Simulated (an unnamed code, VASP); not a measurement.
# Ta in VASP and in the unnamed code

The input INCAR:

```
PREC = Accurate
ENCUT = 500
EDIFF = 1E-6
ISMEAR = -1
SIGMA = 0.05
LREAL = F
LASPH = T
NELM = 120
ALGO = Normal
ISIF = 2
LWAVE = F
LCHARG = F
GGA = PE
NBANDS = 18
GGA_COMPAT = F
```

File KPOINTS:

```
regular mesh
0
Gamma
  16 16 8
```

Contents of POSCAR:

```
Ta
1.0
    1.4508462525     -2.5129394233      0.0000000000
    1.4508462525      2.5129394233      0.0000000000
    0.0000000000      0.0000000000      5.1396010405
Ta
2
Direct
    0.6666666670      0.3333333330      0.2500000000
    0.3333333330      0.6666666670      0.7500000000
```

Input for the unnamed code:

```yaml
crystal:
  lattice:
    - [1.4508462525, -2.5129394233, 0.0]
    - [1.4508462525, 2.5129394233, 0.0]
    - [0.0, 0.0, 5.1396010405]
  atoms:
    - { symbol: Ta, position: [0.666666667, 0.333333333, 0.25] }
    - { symbol: Ta, position: [0.333333333, 0.666666667, 0.75] }
kpoints:
  mp_grid: { grid: [16, 16, 8] }
scf:
  occupations: { method: fermi_dirac, width: 0.05 }
hamiltonian:
  xc: pbe
  pseudopotentials: { kind: all_electron, lapw: { basis_error: 0.001 } }
output:
  forces: true
  stress: true
  eigenvalues: true
```

Alike in both runs: task single point; functional PBE; k mesh 16 × 16 × 8; occupations fermi-dirac, width 0.05 eV; no spin polarisation.

|  | VASP | unnamed code |
| --- | --- | --- |
| version | VASP 6.6.1 | unnamed code |
| potentials or method | VASP PAW PBE potentials, release 64 (Ta_pv), cutoff 500 eV | all-electron LAPW, scalar-relativistic |

The unnamed code gave:

```
pressure (GPa)                                                : 0.0
traceless stress, the component that is largest in VASP (GPa) : -0.11
```

Problem. What did VASP give for the same quantities?

Solution. Pressure (GPa): 0.1; traceless stress, the component that is largest in VASP (GPa): -0.13.

The unnamed code ran all-electron here, and VASP with PAW potentials.

Neither program's run includes spin-orbit coupling.

Cost of the runs:

|  | VASP | unnamed code |
| --- | --- | --- |
| wall time | not given | 26 s |
| run on | 1 core | 2 threads |
| processor | Intel Xeon 8259CL | Arm Neoverse V2 |
| launch command | `mpirun -np 1 vasp_std > vasp.out` | `dft run input.yaml --threads 2 --pin off --max-ram 4096MiB --backend cpu --events-out ev --progress --plain --runs-dir out` |

Each run was timed once on a shared host, so it is rough. A run may also have computed things that aren't shown. The unnamed code was a development build.
